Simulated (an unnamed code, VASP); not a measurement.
MoS2: VASP beside the unnamed code

INCAR

```
SYSTEM = MoS2
ALGO = Normal
DIPOL = 0.5 0.5 0.299
EDIFF = 1E-6
ENCUT = 400
GGA = PE
GGA_COMPAT = .FALSE.
IDIPOL = 3
ISIF = 2
ISMEAR = 1
LASPH = .TRUE.
LCHARG = .FALSE.
LDIPOL = .TRUE.
LREAL = .FALSE.
LWAVE = .FALSE.
NBANDS = 20
NELM = 120
NELMDL = -8
PREC = Accurate
SIGMA = 0.001
```

File KPOINTS:

```
k-points
0
G
  6 6 1
  0 0 0
```

Contents of POSCAR:

```
MoS2
1.0
    3.2137650104      0.0000000000      0.0000000000
   -1.6068825052      2.7832021408      0.0000000000
    0.0000000000      0.0000000000     30.1028110312
Mo S
1 2
Direct
    0.0000000000      0.0000000000      0.2989754010
    0.3333333333      0.6666666667      0.3506585513
    0.6666666667      0.3333333333      0.2472922507
```

Input for the unnamed code:

```yaml
crystal:
  lattice:
    - [3.2137650104, 0.0, 0.0]
    - [-1.6068825052, 2.7832021408, 0.0]
    - [0.0, 0.0, 30.1028110312]
  atoms:
    - { symbol: Mo, position: [0.0, 0.0, 0.298975401] }
    - { symbol: S, position: [0.3333333333, 0.6666666667, 0.3506585513] }
    - { symbol: S, position: [0.6666666667, 0.3333333333, 0.2472922507] }
  periodic: [true, true, false]
kpoints:
  mp_grid: { grid: [6, 6, 1] }
hamiltonian:
  xc: pbe
scf:
  occupations: { method: methfessel_paxton, width: 0.001 }
  n_extra_bands: 4
output:
  forces: true
  stress: true
  eigenvalues: true
```

Alike in both runs: task single point; functional PBE; k mesh 6 × 6 × 1; occupations methfessel-paxton of order 1, width 0.001 eV; no spin polarisation.

```csv
,VASP,unnamed code
version,VASP 6.6.1,unnamed code
potentials or method,"VASP PAW PBE potentials, release 64 (Mo_sv, S)",plane waves
plane-wave cutoff (eV),400,420
valence electrons in the cell,26,26
```

The unnamed code gave:

| Item | Value |
| --- | --- |
| rms of the force components (eV/Å) | 0.109 |

Problem. Which values does VASP return?

Solution. rms of the force components (eV/Å): 0.106.

Atom by atom the forces differ by 0.002 eV/Å (rms over components).

The k mesh is coarse, so the values compare programs but aren't converged.

Cost of the runs:

- unnamed code: 1.1 s of wall time on 4 threads of an Arm Neoverse V1, started by `dft run input.yaml --threads 4 --pin off --max-ram 4608MiB --backend cpu --events-out ev --progress --plain --runs-dir out`.

Each run was timed once on a host shared with other jobs, which can slow it. A run may also have computed things that aren't shown. The unnamed code was a development build.
